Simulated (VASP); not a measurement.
Set up this calculation in VASP 6.6.1, as the native input.

```
Task                   : single point
Functional             : LDA
Potentials or basis    : VASP PAW LDA potentials, release 64 (Zn, S)
Cutoff                 : 500 eV
k mesh                 : 8 × 8 × 4
Occupations            : gaussian, width 0.05 eV
Spin                   : no spin polarisation
Dipole correction      : no
Further INCAR settings : ALGO = Normal; EDIFF = 1e-06; NBANDS = 26
```

The structure of ZnS lies in POSCAR:

```
ZnS
1.0
    3.8068506044      0.0000000000      0.0000000000
   -1.9034253022      3.2968293318      0.0000000000
    0.0000000000      0.0000000000      6.2475893789
Zn S
2 2
Direct
    0.3333333333      0.6666666667      0.0054009070
    0.6666666667      0.3333333333      0.5054009070
    0.3333333333      0.6666666667      0.3795990930
    0.6666666667      0.3333333333      0.8795990930
```

The input as run:

INCAR

```
PREC = Accurate
ENCUT = 500
EDIFF = 1E-6
ISMEAR = 0
SIGMA = 0.05
LREAL = F
LASPH = T
NELM = 120
ALGO = Normal
ISIF = 2
LWAVE = F
LCHARG = F
GGA = CA
NBANDS = 26
GGA_COMPAT = F
```

KPOINTS

```
Automatic mesh
0
Gamma
  8 8 4
```

Potentials or basis: VASP PAW LDA potentials, release 64 (Zn, S).

The run is started by

```sh
$ cat potpaw_LDA.64/Zn/POTCAR potpaw_LDA.64/S/POTCAR > POTCAR
$ mpirun -np 1 vasp_std > vasp.out
```

It gave:

| Item | Value |
| --- | --- |
| Pressure | -3.9 GPa |
| Largest force | 0.006 eV/Å |
| Band gap on the k mesh | 1.98 eV |

Caveat: the cell stands under tension.

Wall time 71 s on 1 thread of Intel Xeon 8259CL, with other jobs on the host, peak memory 0.18 GiB.
